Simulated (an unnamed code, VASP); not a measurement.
Two plane-wave programs on WS2

```
W S
1.0
     3.15959    0.00000    0.00000
    -1.57980    2.73629    0.00000
     0.00000    0.00000   23.80376
W S
2 4
Direct
  0.00000 0.00000 0.25525
  0.00000 0.00000 0.54478
  0.33333 0.66667 0.32146
  0.33333 0.66667 0.18905
  0.33333 0.66667 0.61099
  0.33333 0.66667 0.47857
```

Alike in both runs: task single point; functional PBE; dispersion D3(BJ); k mesh 9 × 9 × 1; occupations gaussian, width 0.05 eV; no spin polarisation.

```csv
,VASP,unnamed code
version,VASP 6.6.1,unnamed code
potentials or method,"VASP PAW PBE potentials, release 64 (W_sv, S), cutoff 400 eV","scalar-relativistic, plane waves, PAW"
valence electrons in the cell,52,52
```

VASP gave:

- gap on the k mesh at the Fermi level (eV): 1.82
- least direct gap on the mesh (eV): 1.91
- rms of the force components (eV/Å): 0.014

Q: Estimate the unnamed code's values.

A: gap on the k mesh at the Fermi level (eV): 1.81; least direct gap on the mesh (eV): 1.90; rms of the force components (eV/Å): 0.014.

Neither program's run includes spin-orbit coupling.

Run times:

|  | VASP | unnamed code |
| --- | --- | --- |
| wall time | not given | 19 s |
| run on | 1 core | 1 thread |
| processor | Intel Xeon Platinum 8559C (Emerald Rapids) | Arm Neoverse N1 |
| launch command | `mpirun -np 1 vasp_std > vasp.out` | `dft run input.yaml --threads 1 --pin off --max-ram 3072MiB --backend cpu --events-out ev --progress --plain --runs-dir out` |

Each time is that of a single run on a host shared with other jobs, which can slow it. A run may also have computed things that aren't shown. The unnamed code was a development build.
